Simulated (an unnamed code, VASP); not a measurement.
## One calculation of Na2Y, two programs

```
Na Y
1.0
    -3.46204    3.46204    2.88181
     3.46204   -3.46204    2.88181
     3.46204    3.46204   -2.88181
Na Y
4 2
Direct
  0.66700 0.16700 0.83400
  0.16700 0.33300 0.50000
  0.33300 0.83300 0.16600
  0.83300 0.66700 0.50000
  0.25000 0.25000 0.00000
  0.75000 0.75000 0.00000
```

Alike in both runs: task relaxation of cell and atoms; functional PBE; k mesh 4 × 4 × 4; occupations gaussian, width 0.1 eV; no spin polarisation.

|  | VASP | unnamed code |
| --- | --- | --- |
| version | VASP 6.6.1 | unnamed code |
| potentials or method | VASP PAW PBE potentials, release 64 (Na_pv, Y_sv) | scalar-relativistic, plane waves, PAW |
| plane-wave cutoff (eV) | 600 | 420 |
| valence electrons in the cell | 50 | 58 |

```csv
,VASP,unnamed code,unnamed code less VASP
"gap on the k mesh at the Fermi level, each at its own relaxed structure (eV)",none,none,-
relaxed volume (Å³/atom),37.91,37.34,-0.566
relaxed length of the cell vector where the two differ most in proportion (Å),6.755,6.700,-0.0548
```

A gap of «none» marks a metal or a gap that the smearing closes. VASP's potentials hold 50 valence electrons a cell and the unnamed code's 58, so a difference there can come from the potentials and not from the codes.

Noted on VASP's run: the volume moved by over 15 %.

Run times:

- unnamed code: 12 s of wall time on 1 thread of an AMD EPYC 9B45 (Zen 5), started by `dft run input.yaml --threads 1 --pin off --max-ram 2560MiB --backend cpu --events-out ev --progress --plain --runs-dir out`.

Each time is that of a single run on a shared host, so it is rough. The unnamed code's time covers its whole relaxation, of 9 steps. The unnamed code was a development build.
